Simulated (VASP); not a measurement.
Write the native input for VASP 6.6.1 that does the following.

* Task: single point
* Functional: PBEsol
* Potentials or basis: VASP PAW PBE potentials, release 64 (Ta_pv, N)
* Cutoff: 600 eV
* k mesh: 3 × 3 × 4
* Occupations: methfessel-paxton, width 0.1 eV
* Spin: no spin polarisation
* Dipole correction: no
* Further INCAR settings: ALGO = Normal; EDIFF = 1e-06; NBANDS = 33

The structure of TaN lies in POSCAR:

```
TaN
1.0
    5.1910000000      0.0000000000      0.0000000000
   -2.5955000000      4.4955378700      0.0000000000
    0.0000000000      0.0000000000      2.9080000000
Ta N
3 3
Direct
    0.0000000000      0.0000000000      0.0000000000
    0.3333333300      0.6666666700      0.5000000000
    0.6666666700      0.3333333300      0.5000000000
    0.5000000000      0.0000000000      0.0000000000
    0.5000000000      0.5000000000      0.0000000000
    0.0000000000      0.5000000000      0.0000000000
```

The input as run:

INCAR

```
SYSTEM = TaN
ALGO = Normal
EDIFF = 1E-6
ENCUT = 600
GGA = PS
GGA_COMPAT = .FALSE.
ISIF = 2
ISMEAR = 1
LASPH = .TRUE.
LCHARG = .FALSE.
LREAL = .FALSE.
LWAVE = .FALSE.
NBANDS = 33
NELM = 120
PREC = Accurate
SIGMA = 0.1
```

KPOINTS

```
k-points
0
G
  3 3 4
  0 0 0
```

Potentials or basis: VASP PAW PBE potentials, release 64 (Ta_pv, N).

Command:

```console
$ cat potpaw_PBE.64/Ta_pv/POTCAR potpaw_PBE.64/N/POTCAR > POTCAR
$ mpirun -np 1 vasp_std > vasp.out
```

It gave:

```json
{
  "Pressure": "1.7 GPa",
  "Band gap on the k mesh": "zero (bands 24 and 25 overlap by 2.14 eV)"
}
```

Caveat: the k points lie up to 0.54 Å⁻¹ apart, too coarse for converged energies and pressures of a metal; the PAW data sets were made with another functional, which shifts forces and pressure a little; spin-orbit coupling is left out, which moves the levels of the heavy elements.

It took 28 s on 1 thread of Intel(R) Xeon(R) Processor (Emerald Rapids) (shared host), peak memory 0.2 GiB.
